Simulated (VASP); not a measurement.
Here is a VASP 6.6.1 calculation.

Contents of INCAR:

```
PREC = Accurate
ENCUT = 500
EDIFF = 1E-6
ISMEAR = 1
SIGMA = 0.15
LREAL = F
LASPH = T
NELM = 120
ALGO = Normal
ISIF = 2
LWAVE = F
LCHARG = F
NBANDS = 30
GGA_COMPAT = F
```

KPOINTS

```
regular mesh
0
Gamma
  5 5 5
```

Contents of POSCAR:

```
Bi
1.0
    0.0000000000      3.8668200000      3.8668200000
    3.8668200000      0.0000000000      3.8668200000
    3.8668200000      3.8668200000      0.0000000000
Bi
3
Direct
    0.2500000000      0.2500000000      0.2500000000
    0.7500000000      0.7500000000      0.7500000000
    0.5000000000      0.5000000000      0.5000000000
```

Potentials or basis: VASP PAW LDA potentials, release 64 (Bi_d).

Command:

```bash
$ cat potpaw_LDA.64/Bi_d/POTCAR > POTCAR
$ mpirun -np 1 vasp_std > vasp.out
```

Problem. Estimate the band gap on the k mesh.

Solution. Zero (an odd number of electrons rules out a gap without spin polarisation).

Problem. What does it give for the pressure?

Solution. -3.8 GPa.

Caveat: the cell stands under tension; spin-orbit coupling is left out, which moves the levels of the heavy elements.

Run time: the LDA single point behind this (3 atoms in its input) took 40 s (wall time) on one MPI rank of Intel Xeon 8259CL. The host was shared with other jobs, which can slow a run.
